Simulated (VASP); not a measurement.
# WSe2 in VASP: single point with PBEsol+D4

Aim: the single point of WSe2 with PBEsol+D4.

Everything below comes from runs of VASP 6.6.1. Logs are shortened: lines on timing, memory, paths and dates and some standing lists are left out, and cuts for length are marked.

## 1. The cell of the first run

The cell holds a slab with vacuum, 3 atoms: a = 3.294 Å, b = 3.294 Å, c = 24.420 Å, α = 90.00°, β = 90.00°, γ = 120.00°.

## 2. Single point, PBEsol+D4

Input file INCAR:

```
PREC = Accurate
ENCUT = 400
EDIFF = 1E-6
ISMEAR = 0
SIGMA = 0.04
LREAL = F
LASPH = T
NELM = 120
ALGO = Normal
ISIF = 2
LWAVE = F
LCHARG = T
LDIPOL = T
IDIPOL = 3
DIPOL = 0.5 0.5 0.382
GGA = PS
IVDW = 13
LELF = T
LVHAR = T
LVACPOTAV = T
NBANDS = 20
GGA_COMPAT = F
NELMDL = -8
```

Input file KPOINTS:

```
Automatic mesh
0
Gamma
  12 12 1
```

Input file POSCAR:

```
WSe2
1.0
    3.2936231415      0.0000000000      0.0000000000
   -1.6468115707      2.8523613110      0.0000000000
    0.0000000000      0.0000000000     24.4200000000
Se W
2 1
Direct
    0.6666666667      0.3333333333      0.3135758533
    0.6666666667      0.3333333333      0.4497344227
    0.3333333333      0.6666666667      0.3816264481
```

Potentials or basis: VASP PAW PBE potentials, release 64 (Se, W_sv).

Started as:

```sh
cat potpaw_PBE.64/Se/POTCAR potpaw_PBE.64/W_sv/POTCAR > POTCAR
mpirun -np 1 vasp_std > vasp.out
```

OUTCAR:

```text
PREC = Accurate
   ENCUT = 400
   EDIFF = 1E-6
   ISMEAR = 0
   LREAL = F
   LASPH = T
   NELM = 120
   ISIF = 2
   GGA = PS
   IVDW = 13
   NELMDL = -8

 ion  position               nearest neighbor table
   1  0.667  0.333  0.314-   3 2.53   3 2.53   3 2.53
   2  0.667  0.333  0.450-   3 2.53   3 2.53   3 2.53
   3  0.333  0.667  0.382-   1 2.53   1 2.53   1 2.53   2 2.53   2 2.53   2 2.53

  LATTYP: Found a hexagonal cell.
 ALAT       =     3.2936231415
 C/A-ratio  =     7.4143273079

  Lattice vectors:

 A1 = (   3.2936231415,   0.0000000000,   0.0000000000)
 A2 = (  -1.6468115707,   2.8523613110,   0.0000000000)
 A3 = (   0.0000000000,   0.0000000000,  24.4200000000)

Analysis of symmetry for initial positions (statically):
=====================================================================
 Subroutine PRICEL returns:
 Original cell was already a primitive cell.

 Routine SETGRP: Setting up the symmetry group for a
 hexagonal supercell.

 Subroutine GETGRP returns: Found  6 space group operations
 (whereof  6 operations were pure point group operations)
 out of a pool of 24 trial point group operations.

The static configuration has the point symmetry C_3v.

Analysis of symmetry for dynamics (positions and initial velocities):
=====================================================================
 Subroutine PRICEL returns:
 Original cell was already a primitive cell.

 Routine SETGRP: Setting up the symmetry group for a
 hexagonal supercell.

 Subroutine GETGRP returns: Found  6 space group operations
 (whereof  6 operations were pure point group operations)
 out of a pool of 24 trial point group operations.

The dynamic configuration has the point symmetry C_3v.

 Subroutine INISYM returns: Found  6 space group operations
 (whereof  6 operations are pure point group operations),
 and found     1 'primitive' translations

----------------------------------------------------------------------------------------

                                     Primitive cell

  volume of cell :     229.4162

  direct lattice vectors                    reciprocal lattice vectors
     3.293623141  0.000000000  0.000000000     0.303617007  0.175293361  0.000000000
    -1.646811571  2.852361311  0.000000000     0.000000000  0.350586721  0.000000000
     0.000000000  0.000000000 24.420000000     0.000000000  0.000000000  0.040950041

  length of vectors
     3.293623141  3.293623141 24.420000000     0.350586721  0.350586721  0.040950041

  position of ions in fractional coordinates (direct lattice)
     0.666666667  0.333333333  0.313575853
     0.666666667  0.333333333  0.449734423
     0.333333333  0.666666667  0.381626448

  ion indices of the primitive-cell ions
   primitive index   ion index
                 1           1
                 2           2
                 3           3

----------------------------------------------------------------------------------------

 KPOINTS: Automatic mesh

Automatic generation of k-mesh.
 Grid dimensions read from file:
 generate k-points for:   12   12    1

 Generating k-lattice:

  Cartesian coordinates                     Fractional coordinates (reciprocal lattice)
     0.025301417  0.014607780  0.000000000     0.083333333  0.000000000  0.000000000
     0.000000000  0.029215560  0.000000000     0.000000000  0.083333333  0.000000000
     0.000000000  0.000000000  0.040950041     0.000000000  0.000000000  1.000000000

  Length of vectors
     0.029215560  0.029215560  0.040950041

  Shift w.r.t. Gamma in fractional coordinates (k-lattice)
     0.000000000  0.000000000  0.000000000

 Subroutine IBZKPT returns following result:
 ===========================================

 Found     19 irreducible k-points:

 Following reciprocal coordinates:
            Coordinates               Weight
  0.000000  0.000000  0.000000      1.000000
  0.083333  0.000000  0.000000      6.000000
  0.166667  0.000000  0.000000      6.000000
  0.250000  0.000000  0.000000      6.000000
  0.333333  0.000000  0.000000      6.000000
  0.416667  0.000000  0.000000      6.000000
[... 11 lines left out ...]
  0.333333  0.250000  0.000000     12.000000
  0.333333  0.333333  0.000000      2.000000
   k-points           NKPTS =     19   k-points in BZ     NKDIM =     19   number of bands    NBANDS=     20
   number of dos      NEDOS =    301   number of ions     NIONS =      3
   total plane-waves  NPLWV =  92160
   dimension x,y,z NGX =    24 NGY =   24 NGZ =  160
   dimension x,y,z NGXF=    48 NGYF=   48 NGZF=  320
   ions per type =               2   1
   NGX,Y,Z   is equivalent  to a cutoff of  12.11, 12.11, 10.89 a.u.
   NGXF,Y,Z  is equivalent  to a cutoff of  24.23, 24.23, 21.78 a.u.
 SYSTEM =  unknown system
   PREC   = accura    normal or accurate (medium, high low for compatibility)
   ISTART =      0    job   : 0-new  1-cont  2-samecut
   ICHARG =      2    charge: 1-file 2-atom 10-const
   ISPIN  =      1    spin polarized calculation?
   LNONCOLLINEAR =      F non collinear calculations
   LSORBIT =      F    spin-orbit coupling
   LASPH  =      T    aspherical Exc in radial PAW
   ENCUT  =  400.0 eV  29.40 Ry    5.42 a.u.   5.37  5.37 39.82*2*pi/ulx,y,z
   NELM   =    120;   NELMIN=  2; NELMDL= -8     # of ELM steps
   EDIFF  = 0.1E-05   stopping-criterion for ELM
   LREAL  =      F    real-space projection
   EDIFFG = 0.1E-04   stopping-criterion for IOM
   NSW    =      0    number of steps for IOM
   IBRION =     -1    ionic relax: 0-MD 1-quasi-New 2-CG
   NFREE  =      0    steps in history (QN), initial steepest desc. (CG)
   ISIF   =      2    stress and relaxation
   ISYM   =      2    0-nonsym 1-usesym 2-fastsym
   POTIM  = 0.5000    time-step for ionic-motion
   TEBEG  =    0.0;   TEEND  =   0.0 temperature during run
   PSTRESS=    0.0 pullay stress
   NELECT =      26.0000    total number of electrons
   NUPDOWN=      -1.0000    fix difference up-down
   EMIN   =  10.00;   EMAX   =-10.00  energy-range for DOS
   EFERMI =   0.00;   METHOD = LEGACY
   ISMEAR =     0;   SIGMA  =   0.04  broadening in eV -4-tet -1-fermi 0-gaus
   EFERMI_NEDOS =   21; number of points for ismear=-14 and -15
   IALGO  =     38    algorithm
   IMIX   =      4    mixing-type and parameters
     AMIX     =   0.40;   BMIX     =  1.00
     AMIX_MAG =   1.60;   BMIX_MAG =  1.00
  volume/ion in A,a.u.               =      76.47       516.06
  Fermi-wavevector in a.u.,A,eV,Ry     =   0.792242  1.497120  8.539663  0.627648
  Thomas-Fermi vector in A             =   1.897942
   LORBIT       =      0    0 simple, 1 ext, 2 COOP (PROOUT), +10 PAW based schemes
   GGA     = PS    functional components
   LHFCALC =     F    Hartree Fock is set to
   AEXX    =    0.0000 exact exchange contribution
   IVDW    =    13    specifies the selected vdW correction
   LEPSILON=     F    determine dielectric tensor
   LRPA    =     F    only Hartree local field effects (RPA)
 non-spin polarized calculation
 Gauss-broadening in eV      SIGMA  =   0.04
  energy-cutoff  :      400.00
  volume of cell :      229.42
 maximum number of plane-waves:      4213
 NGX is ok and might be reduce to    24
   NGX = 11   NGY = 11   NGZ = 79

 dipolmoment           0.000000      0.000000      0.000000 electrons x Angstroem

 number of electron      25.9999996 magnetization

 dipolmoment           0.000000      0.000000     -0.000067 electrons x Angstroem

 Free energy of the ion-electron system (eV)
  ---------------------------------------------------
  ext. energy  EPLUGINS =         0.00000000
  ---------------------------------------------------
  free energy    TOTEN  =       -23.23048246 eV

  energy without entropy =      -23.23048246  energy(sigma->0) =      -23.23048246

 E-fermi :  -2.0643     XC(G=0):  -3.2973

 val. band max:       -2.2598803611   @ k =   0.3333   0.3333   0.0000
 cond. band min:      -0.6688657754   @ k =   0.3333   0.3333   0.0000
 fundamental gap:      1.5910145857
 Fermi energy:        -2.0643332253

 k-point     1 :       0.0000    0.0000    0.0000
  band No.  band energies     occupation
      1     -76.2241      2.00000
      2     -40.4727      2.00000
      3     -40.3464      2.00000
      4     -40.3464      2.00000
      5     -17.0949      2.00000
      6     -15.7785      2.00000
[... 12 lines left out ...]
     19       2.6250      0.00000
     20       2.9263      0.00000

 k-point     2 :       0.0833    0.0000    0.0000
  band No.  band energies     occupation
      1     -76.2234      2.00000
      2     -40.4697      2.00000
      3     -40.3623      2.00000
      4     -40.3501      2.00000
      5     -16.9895      2.00000
      6     -15.7269      2.00000
[... 12 lines left out ...]
     19       2.7627      0.00000
     20       3.1476      0.00000

 k-point     3 :       0.1667    0.0000    0.0000
  band No.  band energies     occupation
      1     -76.2215      2.00000
      2     -40.4614      2.00000
      3     -40.4053      2.00000
      4     -40.3602      2.00000
      5     -16.6873      2.00000
      6     -15.5792      2.00000
[... 12 lines left out ...]
     19       3.1516      0.00000
     20       3.5939      0.00000

 k-point     4 :       0.2500    0.0000    0.0000
  band No.  band energies     occupation
      1     -76.2190      2.00000
      2     -40.4635      2.00000
      3     -40.4500      2.00000
      4     -40.3740      2.00000
      5     -16.2327      2.00000
      6     -15.3596      2.00000
[... 314 lines left out ...]
 k-point    18 :       0.3333    0.2500    0.0000
  band No.  band energies     occupation
      1     -76.2129      2.00000
      2     -40.5384      2.00000
      3     -40.4682      2.00000
      4     -40.4231      2.00000
      5     -14.8694      2.00000
      6     -14.7059      2.00000
[... 12 lines left out ...]
     19       4.8652      0.00000
     20       6.2084      0.00000

 k-point    19 :       0.3333    0.3333    0.0000
  band No.  band energies     occupation
      1     -76.2126      2.00000
      2     -40.5207      2.00000
      3     -40.4957      2.00000
      4     -40.4216      2.00000
      5     -14.7800      2.00000
      6     -14.6591      2.00000
[... 12 lines left out ...]
     19       4.2043      0.00000
     20       6.4589      0.00000

------------------------ aborting loop because EDIFF is reached ----------------------------------------

  DFT-D4 for vdW energy calculation

  Edisp (eV):   -0.56881

  FORCE on cell =-STRESS in cart. coord.  units (eV):
  Direction    XX          YY          ZZ          XY          YZ          ZX
  --------------------------------------------------------------------------------------
  -------------------------------------------------------------------------------------
  Total      -1.06257    -1.06257     0.10672    -0.00000     0.00000    -0.00000
  in kB      -7.42065    -7.42065     0.74527    -0.00000     0.00000    -0.00000
  external pressure =       -4.70 kB  Pullay stress =        0.00 kB

 VOLUME and BASIS-vectors are now :
 -----------------------------------------------------------------------------
  energy-cutoff  :      400.00
  volume of cell :      229.42
      direct lattice vectors                 reciprocal lattice vectors
     3.293623141  0.000000000  0.000000000     0.303617007  0.175293361  0.000000000
    -1.646811571  2.852361311  0.000000000     0.000000000  0.350586721  0.000000000
     0.000000000  0.000000000 24.420000000     0.000000000  0.000000000  0.040950041

 POSITION                                       TOTAL-FORCE (eV/Angst)
 -----------------------------------------------------------------------------------
      1.64681      0.95079      7.65752        -0.000000     -0.000000     -0.048771
      1.64681      0.95079     10.98251         0.000000      0.000000      0.028136
     -0.00000      1.90157      9.31932        -0.000000      0.000000      0.020635
 -----------------------------------------------------------------------------------
    total drift:                                0.000000     -0.000000     -0.000149

  FREE ENERGIE OF THE ION-ELECTRON SYSTEM (eV)
  ---------------------------------------------------
  free  energy   TOTEN  =       -23.7992874702 eV

  energy  without entropy=      -23.7992874702  energy(sigma->0) =      -23.79928747

 vacuum level on the upper side and lower side of the slab         2.914         2.915
```

Run time: 1.8 min. Hardware: 1 thread of Intel Xeon 8481C, shared host; peak memory 0.3 GiB.

What came out:

```yaml
Free_energy: -23.7993 eV
Largest_force: 0.049 eV/Å
Band_gap_on_the_k_mesh: 1.59 eV
Dispersion_energy_per_atom: -0.190 eV
```

Forces on the atoms (eV/Å):
```
Se   0.000  0.000 -0.049
Se   0.000  0.000  0.028
W    0.000  0.000  0.021
```

Caveat: the PAW data sets were made with another functional, which shifts forces and pressure a little; spin-orbit coupling is left out, which moves the levels of the heavy elements.
